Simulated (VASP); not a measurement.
Here is a VASP 6.6.1 calculation.

The input INCAR:

```
ALGO = Normal ; EDIFF = 1E-6
ENCUT = 400 ; GGA = PS
GGA_COMPAT = F ; ISIF = 2
ISMEAR = -1 ; LASPH = T
LCHARG = F ; LREAL = F
LWAVE = F ; NBANDS = 30
NELM = 120 ; PREC = Accurate
SIGMA = 0.05
```

File KPOINTS:

```
k-points
0
Gamma
  5 5 4
```

The input POSCAR:

```
CsPbBr3
1.0
    5.8816650000      0.0000000000      0.0000000000
    0.0000000000      5.8816650000      0.0000000000
    0.0000000000      0.0000000000      5.8816650000
Cs Pb Br
1 1 3
Direct
    0.0000000000      0.0000000000      0.0000000000
    0.5000000000      0.5000000000      0.5000000000
    0.5000000000      0.5000000000      0.0000000000
    0.0000000000      0.5000000000      0.5000000000
    0.5000000000      0.0000000000      0.5000000000
```

Potentials or basis: VASP PAW PBE potentials, release 64 (Cs_sv, Pb_d, Br).

Command:

```console
$ cat potpaw_PBE.64/Cs_sv/POTCAR potpaw_PBE.64/Pb_d/POTCAR potpaw_PBE.64/Br/POTCAR > POTCAR
$ mpirun -np 1 vasp_std > vasp.out
```

Estimate the band gap on the k mesh.

2.00 eV.

Estimate the pressure.

-0.1 GPa.

Caveat: the PAW data sets were made with another functional, which shifts forces and pressure a little; spin-orbit coupling is left out, which moves the levels of the heavy elements. A k mesh can miss the band edges.

The PBEsol single point behind this (5 atoms in its input) took 2.1 min on one MPI rank of Intel Xeon 8481C. The host was shared with other jobs, which can slow a run.
